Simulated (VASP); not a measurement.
# Ga6SbAs5 (an interface model) in VASP: further runs

The runs below take Ga6SbAs5 (an interface model) through single point, with PBEsol.

Everything below comes from runs of VASP 6.6.1. Logs are shortened: lines on timing, memory, paths and dates and some standing lists are left out, and cuts for length are marked.

## (1) The cell of the first run

The cell holds layers of an interface, 12 atoms: a = 4.002 Å, b = 4.002 Å, c = 17.377 Å, α = 90.00°, β = 90.00°, γ = 90.00°.

## (2) Single point, PBEsol

INCAR

```
PREC = Accurate
ENCUT = 400
EDIFF = 1E-6
ISMEAR = -1
SIGMA = 0.05
LREAL = F
LASPH = T
NELM = 120
ALGO = Normal
ISIF = 2
LWAVE = F
LCHARG = T
GGA = PS
LELF = T
LVHAR = T
NBANDS = 66
GGA_COMPAT = F
```

KPOINTS

```
Automatic mesh
0
Gamma
  6 6 1
```

POSCAR

```
Ga6SbAs5
1.0
    2.8300000000      2.8300000000      0.0000000000
   -2.8300000000      2.8300000000      0.0000000000
    0.0000000000      0.0000000000     17.3774788129
Ga As Sb
6 5 1
Direct
    0.0000000000      0.0000000000      0.0006880000
    0.0000000000      0.0000000000      0.3258770000
    0.0000000000      0.0000000000      0.6510020000
    0.5000000000      0.5000000000      0.1633060000
    0.5000000000      0.5000000000      0.4884310000
    0.5000000000      0.5000000000      0.8136200000
    0.5000000000      0.0000000000      0.0819120000
    0.5000000000      0.0000000000      0.4071540000
    0.5000000000      0.0000000000      0.7323960000
    0.0000000000      0.5000000000      0.2445740000
    0.0000000000      0.5000000000      0.5697340000
    0.0000000000      0.5000000000      0.9071540000
```

Potentials or basis: VASP PAW PBE potentials, release 64 (Ga_d, As, Sb).

On the command line:

```sh
cat potpaw_PBE.64/Ga_d/POTCAR potpaw_PBE.64/As/POTCAR potpaw_PBE.64/Sb/POTCAR > POTCAR
mpirun -np 1 vasp_std > vasp.out
```

OUTCAR:

```text
PREC = Accurate
   ENCUT = 400
   EDIFF = 1E-6
   ISMEAR = -1
   LREAL = F
   LASPH = T
   NELM = 120
   ISIF = 2
   GGA = PS

 ion  position               nearest neighbor table
   1  0.000  0.000  0.001-   7 2.45   7 2.45  12 2.58  12 2.58
   2  0.000  0.000  0.326-   8 2.45   8 2.45  10 2.45  10 2.45
   3  0.000  0.000  0.651-  11 2.45  11 2.45   9 2.45   9 2.45
   4  0.500  0.500  0.163-  10 2.45  10 2.45   7 2.45   7 2.45
   5  0.500  0.500  0.488-   8 2.45   8 2.45  11 2.45  11 2.45
   6  0.500  0.500  0.814-   9 2.45   9 2.45  12 2.58  12 2.58
   7  0.500  0.000  0.082-   1 2.45   1 2.45   4 2.45   4 2.45
   8  0.500  0.000  0.407-   2 2.45   5 2.45   5 2.45   2 2.45
   9  0.500  0.000  0.732-   6 2.45   6 2.45   3 2.45   3 2.45
  10  0.000  0.500  0.245-   4 2.45   4 2.45   2 2.45   2 2.45
  11  0.000  0.500  0.570-   3 2.45   3 2.45   5 2.45   5 2.45
  12  0.000  0.500  0.907-   1 2.58   6 2.58   1 2.58   6 2.58

  LATTYP: Found a simple tetragonal cell.
 ALAT       =     4.0022243815
 C/A-ratio  =     4.3419551620

  Lattice vectors:

 A1 = (   2.8300000000,   2.8300000000,   0.0000000000)
 A2 = (  -2.8300000000,   2.8300000000,   0.0000000000)
 A3 = (   0.0000000000,   0.0000000000,  17.3774788129)

Analysis of symmetry for initial positions (statically):
=====================================================================
 Subroutine PRICEL returns:
 Original cell was already a primitive cell.

 Routine SETGRP: Setting up the symmetry group for a
 simple tetragonal supercell.

 Subroutine GETGRP returns: Found  8 space group operations
 (whereof  4 operations were pure point group operations)
 out of a pool of 16 trial point group operations.

The static configuration has the point symmetry C_2v.
 The point group associated with its full space group is D_2d.

Analysis of symmetry for dynamics (positions and initial velocities):
=====================================================================
 Subroutine PRICEL returns:
 Original cell was already a primitive cell.

 Routine SETGRP: Setting up the symmetry group for a
 simple tetragonal supercell.

 Subroutine GETGRP returns: Found  8 space group operations
 (whereof  4 operations were pure point group operations)
 out of a pool of 16 trial point group operations.

The dynamic configuration has the point symmetry C_2v.
 The point group associated with its full space group is D_2d.

 Subroutine INISYM returns: Found  8 space group operations
 (whereof  4 operations are pure point group operations),
 and found     1 'primitive' translations

----------------------------------------------------------------------------------------

                                     Primitive cell

  volume of cell :     278.3490

  direct lattice vectors                    reciprocal lattice vectors
     2.830000000  2.830000000  0.000000000     0.176678445  0.176678445  0.000000000
    -2.830000000  2.830000000  0.000000000    -0.176678445  0.176678445  0.000000000
     0.000000000  0.000000000 17.377478813     0.000000000  0.000000000  0.057545747

  length of vectors
     4.002224382  4.002224382 17.377478813     0.249861053  0.249861053  0.057545747

  position of ions in fractional coordinates (direct lattice)
     0.000000000  0.000000000  0.000688000
     0.000000000  0.000000000  0.325877000
     0.000000000  0.000000000  0.651002000
     0.500000000  0.500000000  0.163306000
     0.500000000  0.500000000  0.488431000
     0.500000000  0.500000000  0.813620000
     0.500000000  0.000000000  0.081912000
     0.500000000  0.000000000  0.407154000
     0.500000000  0.000000000  0.732396000
     0.000000000  0.500000000  0.244574000
     0.000000000  0.500000000  0.569734000
     0.000000000  0.500000000  0.907154000

  ion indices of the primitive-cell ions
   primitive index   ion index
                 1           1
                 2           2
                 3           3
                 4           4
                 5           5
                 6           6
                 7           7
                 8           8
                 9           9
                10          10
                11          11
                12          12

----------------------------------------------------------------------------------------

 KPOINTS: Automatic mesh

Automatic generation of k-mesh.
 Grid dimensions read from file:
 generate k-points for:    6    6    1

 Generating k-lattice:

  Cartesian coordinates                     Fractional coordinates (reciprocal lattice)
     0.029446408  0.029446408  0.000000000     0.166666667  0.000000000  0.000000000
    -0.029446408  0.029446408  0.000000000     0.000000000  0.166666667  0.000000000
     0.000000000  0.000000000  0.057545747     0.000000000  0.000000000  1.000000000

  Length of vectors
     0.041643509  0.041643509  0.057545747

  Shift w.r.t. Gamma in fractional coordinates (k-lattice)
     0.000000000  0.000000000  0.000000000

 Subroutine IBZKPT returns following result:
 ===========================================

 Found     10 irreducible k-points:

 Following reciprocal coordinates:
            Coordinates               Weight
  0.000000  0.000000  0.000000      1.000000
  0.166667  0.000000  0.000000      4.000000
  0.333333  0.000000  0.000000      4.000000
  0.500000  0.000000  0.000000      2.000000
  0.166667  0.166667  0.000000      4.000000
  0.333333  0.166667  0.000000      8.000000
  0.500000  0.166667  0.000000      4.000000
  0.333333  0.333333  0.000000      4.000000
  0.500000  0.333333  0.000000      4.000000
  0.500000  0.500000  0.000000      1.000000
   k-points           NKPTS =     10   k-points in BZ     NKDIM =     10   number of bands    NBANDS=     66
   number of dos      NEDOS =    301   number of ions     NIONS =     12
   total plane-waves  NPLWV =  94080
   dimension x,y,z NGX =    28 NGY =   28 NGZ =  120
   dimension x,y,z NGXF=    56 NGYF=   56 NGZF=  240
   ions per type =               6   5   1
   NGX,Y,Z   is equivalent  to a cutoff of  11.63, 11.63, 11.48 a.u.
   NGXF,Y,Z  is equivalent  to a cutoff of  23.26, 23.26, 22.96 a.u.
 SYSTEM =  unknown system
   PREC   = accura    normal or accurate (medium, high low for compatibility)
   ISTART =      0    job   : 0-new  1-cont  2-samecut
   ICHARG =      2    charge: 1-file 2-atom 10-const
   ISPIN  =      1    spin polarized calculation?
   LNONCOLLINEAR =      F non collinear calculations
   LSORBIT =      F    spin-orbit coupling
   LASPH  =      T    aspherical Exc in radial PAW
   ENCUT  =  400.0 eV  29.40 Ry    5.42 a.u.   6.53  6.53 28.34*2*pi/ulx,y,z
   NELM   =    120;   NELMIN=  2; NELMDL= -5     # of ELM steps
   EDIFF  = 0.1E-05   stopping-criterion for ELM
   LREAL  =      F    real-space projection
   EDIFFG = 0.1E-04   stopping-criterion for IOM
   NSW    =      0    number of steps for IOM
   IBRION =     -1    ionic relax: 0-MD 1-quasi-New 2-CG
   NFREE  =      0    steps in history (QN), initial steepest desc. (CG)
   ISIF   =      2    stress and relaxation
   ISYM   =      2    0-nonsym 1-usesym 2-fastsym
   POTIM  = 0.5000    time-step for ionic-motion
   TEBEG  =    0.0;   TEEND  =   0.0 temperature during run
   PSTRESS=    0.0 pullay stress
   NELECT =     108.0000    total number of electrons
   NUPDOWN=      -1.0000    fix difference up-down
   EMIN   =  10.00;   EMAX   =-10.00  energy-range for DOS
   EFERMI =   0.00;   METHOD = LEGACY
   ISMEAR =    -1;   SIGMA  =   0.05  broadening in eV -4-tet -1-fermi 0-gaus
   EFERMI_NEDOS =   21; number of points for ismear=-14 and -15
   IALGO  =     38    algorithm
   IMIX   =      4    mixing-type and parameters
     AMIX     =   0.40;   BMIX     =  1.00
     AMIX_MAG =   1.60;   BMIX_MAG =  1.00
  volume/ion in A,a.u.               =      23.20       156.53
  Fermi-wavevector in a.u.,A,eV,Ry     =   1.194042  2.256412 19.398314  1.425736
  Thomas-Fermi vector in A             =   2.330042
   LORBIT       =      0    0 simple, 1 ext, 2 COOP (PROOUT), +10 PAW based schemes
   GGA     = PS    functional components
   LHFCALC =     F    Hartree Fock is set to
   AEXX    =    0.0000 exact exchange contribution
   IVDW    =     0    specifies the selected vdW correction
   LEPSILON=     F    determine dielectric tensor
   LRPA    =     F    only Hartree local field effects (RPA)
 non-spin polarized calculation
  energy-cutoff  :      400.00
  volume of cell :      278.35
 maximum number of plane-waves:      5097
 NGX is ok and might be reduce to    28

 number of electron     108.0000099 magnetization

 Free energy of the ion-electron system (eV)
  ---------------------------------------------------
  ext. energy  EPLUGINS =         0.00000000
  ---------------------------------------------------
  free energy    TOTEN  =       -53.30159916 eV

  energy without entropy =      -53.29767602  energy(sigma->0) =      -53.29963759

 E-fermi :   4.4578     XC(G=0):  -9.7521

 val. band max:        4.3269111484   @ k =   0.0000   0.0000   0.0000
 cond. band min:       4.5228997473   @ k =   0.0000   0.0000   0.0000
 fundamental gap:      0.1959885988
 Fermi energy:         4.4578072496

 k-point     1 :       0.0000    0.0000    0.0000
  band No.  band energies     occupation
      1     -10.8327      2.00000
      2     -10.8113      2.00000
      3     -10.7812      2.00000
      4     -10.7460      2.00000
      5     -10.7242      2.00000
      6     -10.7242      2.00000
[... 58 lines left out ...]
     65       7.5364      0.00000
     66       7.6622      0.00000

 k-point     2 :       0.1667    0.0000    0.0000
  band No.  band energies     occupation
      1     -10.8278      2.00000
      2     -10.8089      2.00000
      3     -10.7822      2.00000
      4     -10.7525      2.00000
      5     -10.7410      2.00000
      6     -10.7213      2.00000
[... 610 lines left out ...]
     65       7.3524      0.00000
     66       7.3524      0.00000

------------------------ aborting loop because EDIFF is reached ----------------------------------------

  FORCE on cell =-STRESS in cart. coord.  units (eV):
  Direction    XX          YY          ZZ          XY          YZ          ZX
  --------------------------------------------------------------------------------------
  -------------------------------------------------------------------------------------
  Total        2.8220055      2.8220055     -0.0108240      0.0000000      0.0000000      0.0000000
  in kB       16.2434700     16.2434700     -0.0623028      0.0000000      0.0000000      0.0000000
  external PRESSURE =      10.8082124 kB  Pullay stress =       0.0000000 kB

 VOLUME and BASIS-vectors are now :
 -----------------------------------------------------------------------------
  energy-cutoff  :      400.00
  volume of cell :      278.35
      direct lattice vectors                 reciprocal lattice vectors
     2.830000000  2.830000000  0.000000000     0.176678445  0.176678445  0.000000000
    -2.830000000  2.830000000  0.000000000    -0.176678445  0.176678445  0.000000000
     0.000000000  0.000000000 17.377478813     0.000000000  0.000000000  0.057545747

 POSITION                                       TOTAL-FORCE (eV/Angst)
 -----------------------------------------------------------------------------------
      0.00000      0.00000      0.01196        -0.000000     -0.000000      0.015297
      0.00000      0.00000      5.66292        -0.000000     -0.000000      0.002145
      0.00000      0.00000     11.31277        -0.000000     -0.000000     -0.004870
      0.00000      2.83000      2.83785        -0.000000     -0.000000      0.004870
      0.00000      2.83000      8.48770         0.000000      0.000000     -0.002145
      0.00000      2.83000     14.13866        -0.000000     -0.000000     -0.015297
      1.41500      1.41500      1.42342        -0.000000     -0.000000     -0.008330
      1.41500      1.41500      7.07531        -0.000000      0.000000     -0.000000
      1.41500      1.41500     12.72720        -0.000000      0.000000      0.008330
     -1.41500      1.41500      4.25008        -0.000000     -0.000000     -0.003575
     -1.41500      1.41500      9.90054        -0.000000     -0.000000      0.003575
     -1.41500      1.41500     15.76405        -0.000000     -0.000000     -0.000000
 -----------------------------------------------------------------------------------
    total drift:                               -0.000000      0.000000      0.000443

  FREE ENERGIE OF THE ION-ELECTRON SYSTEM (eV)
  ---------------------------------------------------
  free  energy   TOTEN  =       -53.3015991622 eV

  energy  without entropy=      -53.2976760151  energy(sigma->0) =      -53.29963759
```

It took 4.5 min on 1 thread of Intel Xeon 8481C, shared host; peak memory 0.34 GiB.

What came out:

```
Free energy            : -53.3016 eV
Pressure               : 1.1 GPa
Largest force          : 0.015 eV/Å
Band gap on the k mesh : 0.20 eV
```

Forces in eV/Å, atoms in the order of the input:
```
Ga   0.000  0.000  0.015
Ga   0.000  0.000  0.002
Ga   0.000  0.000 -0.005
Ga   0.000  0.000  0.005
Ga   0.000  0.000 -0.002
Ga   0.000  0.000 -0.015
As   0.000  0.000 -0.008
As   0.000  0.000  0.000
As   0.000  0.000  0.008
As   0.000  0.000 -0.004
As   0.000  0.000  0.004
Sb   0.000  0.000  0.000
```

Levels at points of the mesh, in eV from the valence-band top:
| k point | band 50 | band 51 | band 52 | band 53 | band 54 | band 55 | band 56 | band 57 | band 58 | band 59 |
| --- | --- | --- | --- | --- | --- | --- | --- | --- | --- | --- |
| (0.00, 0.00, 0.00) | -0.97 | -0.97 | -0.29 | 0.00 | 0.00 | 0.20 | 1.12 | 1.21 | 1.38 | 1.41 |
| (0.50, 0.00, 0.00) | -1.50 | -1.47 | -1.46 | -1.45 | -0.34 | 1.11 | 1.24 | 1.29 | 1.54 | 2.32 |
| (0.50, 0.50, 0.00) | -3.35 | -3.02 | -2.96 | -2.96 | -2.81 | 1.02 | 1.10 | 1.17 | 1.17 | 2.77 |

Caveat: semilocal functionals underestimate gaps, and a narrow one can read as zero; the PAW data sets were made with another functional, which shifts forces and pressure a little; spin-orbit coupling is left out, which moves the levels of the heavy elements.

## (3) Single point, PBEsol

INCAR

```
SYSTEM = Ga6SbAs5
PREC = Accurate ; ENCUT = 400
EDIFF = 1E-6 ; ISMEAR = -1
SIGMA = 0.05 ; LREAL = .False.
LASPH = .True. ; NELM = 120
ALGO = Normal ; ISIF = 2
LWAVE = .False. ; LCHARG = .True.
GGA = PS ; LELF = .True.
LVHAR = .True. ; NBANDS = 66
GGA_COMPAT = .False.
```

KPOINTS

```
regular mesh
0
Gamma
  6 6 1
  0 0 0
```

POSCAR

```
Ga6SbAs5
1.0
    2.8300000000      2.8300000000      0.0000000000
   -2.8300000000      2.8300000000      0.0000000000
    0.0000000000      0.0000000000     17.3767190000
Ga As Sb
6 5 1
Direct
    0.0000000000      0.0000000000      0.0000000000
    0.0000000000      0.0000000000      0.3257230000
    0.0000000000      0.0000000000      0.6514460000
    0.5000000000      0.5000000000      0.1628620000
    0.5000000000      0.5000000000      0.4885850000
    0.5000000000      0.5000000000      0.8143080000
    0.5000000000      0.0000000000      0.0814310000
    0.5000000000      0.0000000000      0.4071540000
    0.5000000000      0.0000000000      0.7328770000
    0.0000000000      0.5000000000      0.2442920000
    0.0000000000      0.5000000000      0.5700160000
    0.0000000000      0.5000000000      0.9071540000
```

Potentials or basis: VASP PAW PBE potentials, release 64 (Ga_d, As, Sb).

On the command line:

```sh
cat potpaw_PBE.64/Ga_d/POTCAR potpaw_PBE.64/As/POTCAR potpaw_PBE.64/Sb/POTCAR > POTCAR
mpirun -np 1 vasp_std > vasp.out
```

It took 3.2 min on 1 thread of Intel Xeon 8481C, shared host; peak memory 0.34 GiB.

It converged, with:

- Free energy: -53.3000 eV
- Pressure: 1.1 GPa
- Largest force: 0.118 eV/Å
- Band gap on the k mesh: 0.21 eV

Forces on the atoms (eV/Å):
```
Ga   0.000  0.000  0.118
Ga   0.000  0.000  0.004
Ga   0.000  0.000 -0.016
Ga   0.000  0.000  0.016
Ga   0.000  0.000 -0.004
Ga   0.000  0.000 -0.118
As   0.000  0.000 -0.016
As   0.000  0.000  0.000
As   0.000  0.000  0.016
As   0.000  0.000 -0.005
As   0.000  0.000  0.005
Sb   0.000  0.000  0.000
```

Stress tensor (GPa, compression positive):
```
 1.60  0.00  0.00
 0.00  1.60  0.00
 0.00  0.00 -0.02
```

Levels at points of the mesh, in eV from the valence-band top:
| k point | band 52 | band 53 | band 54 | band 55 | band 56 | band 57 |
| --- | --- | --- | --- | --- | --- | --- |
| (0.00, 0.00, 0.00) | -0.27 | 0.00 | 0.00 | 0.21 | 1.14 | 1.24 |
| (0.50, 0.00, 0.00) | -1.43 | -1.43 | -0.38 | 1.12 | 1.25 | 1.31 |
| (0.50, 0.50, 0.00) | -2.94 | -2.94 | -2.81 | 1.05 | 1.10 | 1.18 |

Caveat: semilocal functionals underestimate gaps, and a narrow one can read as zero; the PAW data sets were made with another functional, which shifts forces and pressure a little; spin-orbit coupling is left out, which moves the levels of the heavy elements.
